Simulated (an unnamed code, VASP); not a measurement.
# Two plane-wave programs on Ti2Cl3

```
Ti Cl
1.0
     2.85359    1.64752    6.38258
    -2.85359    1.64752    6.38258
     0.00000   -3.29504    6.38258
Ti Cl
4 6
Cartesian
  0.0000 0.0000 6.3369
  0.0000 0.0000 3.2370
  0.0000 0.0000 12.8109
  0.0000 0.0000 15.9107
  -0.9107 1.6475 11.1695
  -0.9715 -1.6124 11.1695
  1.8821 -0.0351 11.1695
  0.9107 -1.6475 7.9782
  0.9715 1.6124 7.9782
  -1.8821 0.0351 7.9782
```

Alike in both runs: functional PBE; k mesh 6 × 6 × 6; occupations gaussian, width 0.1 eV; no spin polarisation.

The unnamed code relaxed the structure, and its values are those at the end. VASP's run is a single point on that final structure, the one shown.

|  | VASP | unnamed code |
| --- | --- | --- |
| version | VASP 6.6.1 | unnamed code |
| potentials or method | VASP PAW PBE potentials, release 64 (Ti_sv, Cl) | scalar-relativistic, plane waves, PAW |
| plane-wave cutoff (eV) | 500 | 420 |
| valence electrons in the cell | 90 | 90 |

|  | VASP | unnamed code | unnamed code less VASP |
| --- | --- | --- | --- |
| gap on the k mesh at the Fermi level (eV) | none | none | - |
| pressure (GPa) | 0.1 | 0.0 | -0.11 |
| rms of the force components (eV/Å) | 0.003 | 0.006 | +0.0036 |

A gap of «none» marks a metal or a gap that the smearing closes.

Time and hardware:

- unnamed code: 45 s of wall time on 1 thread of an Intel Xeon Platinum 8259CL (Skylake/Cascade Lake), started by `dft run input.yaml --threads 1 --pin off --max-ram 2560MiB --backend cpu --events-out ev --progress --plain --runs-dir out`.

Each run was timed once on a shared host, so it is rough. The unnamed code's time covers its whole relaxation, of 2 steps. The unnamed code was a development build. These times show the scale of the cost.
